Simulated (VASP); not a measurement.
ZnO, 4 atoms in the cell. It takes space group P6_3mc (No. 186, hexagonal). Conventional cell: a = 3.280 Å, b = 3.280 Å, c = 5.293 Å, α = 90.00°, β = 90.00°, γ = 120.00°. Zn (site symmetry 3m) has 4 O at 2.00 to 2.01 Å within 2.6 Å. O (site symmetry 3m) has 4 Zn at 2.00 to 2.01 Å within 2.6 Å. 

```yaml
Program: VASP 6.6.1
Task: single point
Functional: PBE
Potentials_or_basis: VASP PAW PBE potentials, release 64 (Zn, O)
Cutoff: 600 eV
k_mesh: 9 × 9 × 6
Occupations: gaussian, width 0.02 eV
Spin: no spin polarisation
Dipole_correction: no
Further_INCAR_settings: ALGO = Normal; EDIFF = 1e-06; NBANDS = 26
```

Potentials or basis: VASP PAW PBE potentials, release 64 (Zn, O).

Command:

```bash
$ cat potpaw_PBE.64/Zn/POTCAR potpaw_PBE.64/O/POTCAR > POTCAR
$ mpirun -np 1 vasp_std > vasp.out
```

Hardware: 1 thread of Intel Xeon 8481C, on a shared host.

Question: Estimate the wall time of this run.

Answer: Wall time 76 s on 1 thread of Intel Xeon 8481C (shared host), peak memory 0.21 GiB. Counts: scf iterations 15, k points 48.
